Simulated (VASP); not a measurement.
# As in VASP: single point with PBE

Aim: the single point of As with PBE.

All numbers are computed with VASP 6.6.1; they aren't measurements. Logs are shortened: lines on timing, memory, paths and dates and some standing lists are left out, and cuts for length are marked.

**1. The cell of the first run**

The cell holds a slab with vacuum, 6 atoms: a = 6.244 Å, b = 6.244 Å, c = 22.627 Å, α = 90.00°, β = 90.00°, γ = 120.00°.

**2. Single point, PBE**

Contents of INCAR:

```
SYSTEM = As
PREC     = Accurate       ! precision mode
ENCUT    = 400            ! plane-wave cutoff, eV
EDIFF    = 1E-6           ! SCF threshold, eV
ISMEAR   = 0              ! smearing method
SIGMA    = 0.04           ! smearing width, eV
LREAL    = .False.        ! projectors in reciprocal space
LASPH    = .True.         ! aspherical terms in the spheres
NELM     = 120            ! most SCF steps
ALGO     = Normal         ! electronic algorithm
ISIF     = 2              ! what is computed and relaxed
LWAVE    = .False.        ! write WAVECAR
LCHARG   = .False.        ! write CHGCAR
LDIPOL   = .True.       
IDIPOL   = 3            
DIPOL    = 0.5 0.5 0.623
GGA      = PE             ! functional
NBANDS   = 24             ! bands
GGA_COMPAT= .False.      
NELMDL   = -8
```

Contents of KPOINTS:

```
Automatic mesh
0
Gamma
  6 6 1
  0 0 0
```

Contents of POSCAR:

```
As
1.0
   -0.0000000289      6.2437749548      0.0000000000
   -5.4072677119     -3.1218875025      0.0000000000
    0.0000000000      0.0000000000     22.6271848271
As
6
Direct
    0.6190476420      0.5238094691      0.5899087744
    0.2857143086      0.8571428025      0.5891742369
    0.9523809753      0.1904761358      0.5961561816
    0.2912795948      0.1883509087      0.6549921923
    0.9545062024      0.5314999824      0.6549921923
    0.6113571287      0.8515775163      0.6549921923
```

Potentials or basis: VASP PAW PBE potentials, release 64 (As).

Launch:

```bash
$ cat potpaw_PBE.64/As/POTCAR > POTCAR
$ mpirun -np 1 vasp_std > vasp.out
```

OUTCAR:

```text
SYSTEM = As
   PREC = Accurate
   ENCUT = 400
   EDIFF = 1E-6
   ISMEAR = 0
   LREAL = .False.
   LASPH = .True.
   NELM = 120
   ISIF = 2
   GGA = PE
   NELMDL = -8

 ion  position               nearest neighbor table
   1  0.619  0.524  0.590-   5 2.54   4 2.54   6 2.54
   2  0.286  0.857  0.589-   4 2.53   5 2.53   6 2.53
   3  0.952  0.190  0.596-   6 2.51   4 2.51   5 2.51
   4  0.291  0.188  0.655-   3 2.51   2 2.53   1 2.54
   5  0.955  0.531  0.655-   3 2.51   2 2.53   1 2.54
   6  0.611  0.852  0.655-   3 2.51   2 2.53   1 2.54

  LATTYP: Found a hexagonal cell.
 ALAT       =     6.2437749548
 C/A-ratio  =     3.6239590618

  Lattice vectors:

 A1 = (  -0.0000000289,   6.2437749548,   0.0000000000)
 A2 = (  -5.4072677119,  -3.1218875025,   0.0000000000)
 A3 = (   0.0000000000,   0.0000000000,  22.6271848271)

Analysis of symmetry for initial positions (statically):
=====================================================================
 Subroutine PRICEL returns:
 Original cell was already a primitive cell.

 Routine SETGRP: Setting up the symmetry group for a
 hexagonal supercell.

 Subroutine GETGRP returns: Found  3 space group operations
 (whereof  1 operations were pure point group operations)
 out of a pool of 24 trial point group operations.

The static configuration has the point symmetry C_1 .
 The point group associated with its full space group is C_3 .

Analysis of symmetry for dynamics (positions and initial velocities):
=====================================================================
 Subroutine PRICEL returns:
 Original cell was already a primitive cell.

 Routine SETGRP: Setting up the symmetry group for a
 hexagonal supercell.

 Subroutine GETGRP returns: Found  3 space group operations
 (whereof  1 operations were pure point group operations)
 out of a pool of 24 trial point group operations.

The dynamic configuration has the point symmetry C_1 .
 The point group associated with its full space group is C_3 .

 Subroutine INISYM returns: Found  3 space group operations
 (whereof  1 operations are pure point group operations),
 and found     1 'primitive' translations

----------------------------------------------------------------------------------------

                                     Primitive cell

  volume of cell :     763.9336

  direct lattice vectors                    reciprocal lattice vectors
    -0.000000029  6.243774955  0.000000000    -0.092468143  0.160159520  0.000000000
    -5.407267712 -3.121887502  0.000000000    -0.184936284 -0.000000001  0.000000000
     0.000000000  0.000000000 22.627184827     0.000000000  0.000000000  0.044194627

  length of vectors
     6.243774955  6.243774955 22.627184827     0.184936284  0.184936284  0.044194627

  position of ions in fractional coordinates (direct lattice)
     0.619047642  0.523809469  0.589908774
     0.285714309  0.857142803  0.589174237
     0.952380975  0.190476136  0.596156182
     0.291279595  0.188350909  0.654992192
     0.954506202  0.531499982  0.654992192
     0.611357129  0.851577516  0.654992192

  ion indices of the primitive-cell ions
   primitive index   ion index
                 1           1
                 2           2
                 3           3
                 4           4
                 5           5
                 6           6

----------------------------------------------------------------------------------------

 KPOINTS: Automatic mesh

Automatic generation of k-mesh.
 Grid dimensions read from file:
 generate k-points for:    6    6    1

 Generating k-lattice:

  Cartesian coordinates                     Fractional coordinates (reciprocal lattice)
    -0.015411357  0.026693253  0.000000000     0.166666667 -0.000000000  0.000000000
    -0.030822714 -0.000000000  0.000000000     0.000000000  0.166666667  0.000000000
     0.000000000  0.000000000  0.044194627     0.000000000  0.000000000  1.000000000

  Length of vectors
     0.030822714  0.030822714  0.044194627

  Shift w.r.t. Gamma in fractional coordinates (k-lattice)
     0.000000000  0.000000000  0.000000000

 Subroutine IBZKPT returns following result:
 ===========================================

 Found      8 irreducible k-points:

 Following reciprocal coordinates:
            Coordinates               Weight
  0.000000  0.000000  0.000000      1.000000
  0.166667  0.000000  0.000000      6.000000
  0.333333  0.000000  0.000000      6.000000
  0.500000 -0.000000  0.000000      3.000000
  0.166667  0.166667  0.000000      6.000000
  0.333333  0.166667  0.000000      6.000000
 -0.333333  0.500000  0.000000      6.000000
  0.333333  0.333333  0.000000      2.000000
   k-points           NKPTS =      8   k-points in BZ     NKDIM =      8   number of bands    NBANDS=     24
   number of dos      NEDOS =    301   number of ions     NIONS =      6
   total plane-waves  NPLWV = 264600
   dimension x,y,z NGX =    42 NGY =   42 NGZ =  150
   dimension x,y,z NGXF=    84 NGYF=   84 NGZF=  300
   ions per type =               6
   NGX,Y,Z   is equivalent  to a cutoff of  11.18, 11.18, 11.02 a.u.
   NGXF,Y,Z  is equivalent  to a cutoff of  22.37, 22.37, 22.04 a.u.
 SYSTEM =  As
   PREC   = accura    normal or accurate (medium, high low for compatibility)
   ISTART =      0    job   : 0-new  1-cont  2-samecut
   ICHARG =      2    charge: 1-file 2-atom 10-const
   ISPIN  =      1    spin polarized calculation?
   LNONCOLLINEAR =      F non collinear calculations
   LSORBIT =      F    spin-orbit coupling
   LASPH  =      T    aspherical Exc in radial PAW
   ENCUT  =  400.0 eV  29.40 Ry    5.42 a.u.  10.18 10.18 36.90*2*pi/ulx,y,z
   NELM   =    120;   NELMIN=  2; NELMDL= -8     # of ELM steps
   EDIFF  = 0.1E-05   stopping-criterion for ELM
   LREAL  =      F    real-space projection
   EDIFFG = 0.1E-04   stopping-criterion for IOM
   NSW    =      0    number of steps for IOM
   IBRION =     -1    ionic relax: 0-MD 1-quasi-New 2-CG
   NFREE  =      0    steps in history (QN), initial steepest desc. (CG)
   ISIF   =      2    stress and relaxation
   ISYM   =      2    0-nonsym 1-usesym 2-fastsym
   POTIM  = 0.5000    time-step for ionic-motion
   TEBEG  =    0.0;   TEEND  =   0.0 temperature during run
   PSTRESS=    0.0 pullay stress
   NELECT =      30.0000    total number of electrons
   NUPDOWN=      -1.0000    fix difference up-down
   EMIN   =  10.00;   EMAX   =-10.00  energy-range for DOS
   EFERMI =   0.00;   METHOD = LEGACY
   ISMEAR =     0;   SIGMA  =   0.04  broadening in eV -4-tet -1-fermi 0-gaus
   EFERMI_NEDOS =   21; number of points for ismear=-14 and -15
   IALGO  =     38    algorithm
   IMIX   =      4    mixing-type and parameters
     AMIX     =   0.40;   BMIX     =  1.00
     AMIX_MAG =   1.60;   BMIX_MAG =  1.00
  volume/ion in A,a.u.               =     127.32       859.21
  Fermi-wavevector in a.u.,A,eV,Ry     =   0.556455  1.051547  4.212937  0.309642
  Thomas-Fermi vector in A             =   1.590629
   LORBIT       =      0    0 simple, 1 ext, 2 COOP (PROOUT), +10 PAW based schemes
   GGA     = PE    functional components
   LHFCALC =     F    Hartree Fock is set to
   AEXX    =    0.0000 exact exchange contribution
   IVDW    =     0    specifies the selected vdW correction
   LEPSILON=     F    determine dielectric tensor
   LRPA    =     F    only Hartree local field effects (RPA)
 non-spin polarized calculation
 Gauss-broadening in eV      SIGMA  =   0.04
  energy-cutoff  :      400.00
  volume of cell :      763.93
 maximum number of plane-waves:     13903
 NGX is ok and might be reduce to    42

 dipolmoment           0.000000      0.000000     -0.000001 electrons x Angstroem

 number of electron      30.0000002 magnetization

 dipolmoment           0.000000      0.000000      0.000079 electrons x Angstroem

 Free energy of the ion-electron system (eV)
  ---------------------------------------------------
  ext. energy  EPLUGINS =         0.00000000
  ---------------------------------------------------
  free energy    TOTEN  =       -27.95380786 eV

  energy without entropy =      -27.95380786  energy(sigma->0) =      -27.95380786

 E-fermi :  -3.2977     XC(G=0):  -2.3198

 val. band max:       -3.5189027321   @ k =   0.0000   0.0000   0.0000
 cond. band min:      -2.0608328891   @ k =   0.3333   0.3333   0.0000
 fundamental gap:      1.4580698430
 Fermi energy:        -3.2977399302

 k-point     1 :       0.0000    0.0000    0.0000
  band No.  band energies     occupation
      1     -16.9928      2.00000
      2     -13.5155      2.00000
      3     -13.4966      2.00000
      4     -13.4966      2.00000
      5     -13.4778      2.00000
      6     -10.9296      2.00000
[... 16 lines left out ...]
     23       0.7722      0.00000
     24       0.9100      0.00000

 k-point     2 :       0.1667    0.0000    0.0000
  band No.  band energies     occupation
      1     -16.8708      2.00000
      2     -14.2981      2.00000
      3     -14.0905      2.00000
      4     -12.9636      2.00000
      5     -12.7236      2.00000
      6     -10.9106      2.00000
[... 16 lines left out ...]
     23       0.5636      0.00000
     24       1.0746      0.00000

 k-point     3 :       0.3333    0.0000    0.0000
  band No.  band energies     occupation
      1     -16.5099      2.00000
      2     -15.1614      2.00000
      3     -14.4603      2.00000
      4     -12.7407      2.00000
      5     -11.8885      2.00000
      6     -10.9276      2.00000
[... 16 lines left out ...]
     23       0.8870      0.00000
     24       1.1009      0.00000
[... 82 lines left out ...]
 k-point     7 :      -0.3333    0.5000    0.0000
  band No.  band energies     occupation
      1     -16.1585      2.00000
      2     -15.4879      2.00000
      3     -14.9264      2.00000
      4     -12.2841      2.00000
      5     -11.6297      2.00000
      6     -11.0720      2.00000
[... 16 lines left out ...]
     23       0.6336      0.00000
     24       0.8686      0.00000

 k-point     8 :       0.3333    0.3333    0.0000
  band No.  band energies     occupation
      1     -15.6258      2.00000
      2     -15.6122      2.00000
      3     -15.5674      2.00000
      4     -11.6112      2.00000
      5     -11.6068      2.00000
      6     -11.4544      2.00000
[... 16 lines left out ...]
     23       0.8802      0.00000
     24       0.8830      0.00000

------------------------ aborting loop because EDIFF is reached ----------------------------------------

 vacuum level on the upper side and lower side of the slab       (xc-potential included)        -0.008        -0.008

  FORCE on cell =-STRESS in cart. coord.  units (eV):
  Direction    XX          YY          ZZ          XY          YZ          ZX
  --------------------------------------------------------------------------------------
  -------------------------------------------------------------------------------------
  Total       -0.5136486     -0.5136486     -1.9218196     -0.0000000     -0.0000000      0.0000000
  in kB       -1.0772612     -1.0772612     -4.0305801     -0.0000001     -0.0000000      0.0000000
  external PRESSURE =      -2.0617008 kB  Pullay stress =       0.0000000 kB

 VOLUME and BASIS-vectors are now :
 -----------------------------------------------------------------------------
  energy-cutoff  :      400.00
  volume of cell :      763.93
      direct lattice vectors                 reciprocal lattice vectors
    -0.000000029  6.243774955  0.000000000    -0.092468143  0.160159520  0.000000000
    -5.407267712 -3.121887502  0.000000000    -0.184936284 -0.000000001  0.000000000
     0.000000000  0.000000000 22.627184827     0.000000000  0.000000000  0.044194627

 POSITION                                       TOTAL-FORCE (eV/Angst)
 -----------------------------------------------------------------------------------
     -2.83238      2.22992     13.34797         0.000000      0.000000      0.657010
     -4.63480     -0.89197     13.33135         0.000000      0.000000      0.622570
     -1.02996      5.35181     13.48934         0.000000      0.000000      0.004950
     -1.01846      1.23067     14.82063        -0.044007      0.115038     -0.428176
     -2.87396      4.30044     14.82063        -0.077622     -0.095630     -0.428176
     -4.60471      1.15865     14.82063         0.121629     -0.019408     -0.428176
 -----------------------------------------------------------------------------------
    total drift:                               -0.000000      0.000000      0.000313

  FREE ENERGIE OF THE ION-ELECTRON SYSTEM (eV)
  ---------------------------------------------------
  free  energy   TOTEN  =       -27.9538078610 eV

  energy  without entropy=      -27.9538078610  energy(sigma->0) =      -27.95380786

 vacuum level on the upper side and lower side of the slab         1.630         1.636
```

It took 6 min on 1 thread of Intel Xeon (Emerald Rapids), shared host; peak memory 0.55 GiB.

Results:

```yaml
Free_energy: -27.9538 eV
Largest_force: 0.657 eV/Å
Band_gap_on_the_k_mesh: 1.46 eV
```

Forces in eV/Å, atoms in the order of the input:
```
As   0.000  0.000  0.657
As   0.000  0.000  0.623
As   0.000  0.000  0.005
As  -0.044  0.115 -0.428
As  -0.078 -0.096 -0.428
As   0.122 -0.019 -0.428
```

Levels at points of the mesh, in eV from the valence-band top:
| k point | band 13 | band 14 | band 15 | band 16 | band 17 | band 18 |
| --- | --- | --- | --- | --- | --- | --- |
| (0.00, 0.00, 0.00) | -0.78 | 0.00 | 0.00 | 1.77 | 1.77 | 1.89 |
| (0.50, 0.00, 0.00) | -1.75 | -0.72 | -0.49 | 1.88 | 2.56 | 2.58 |
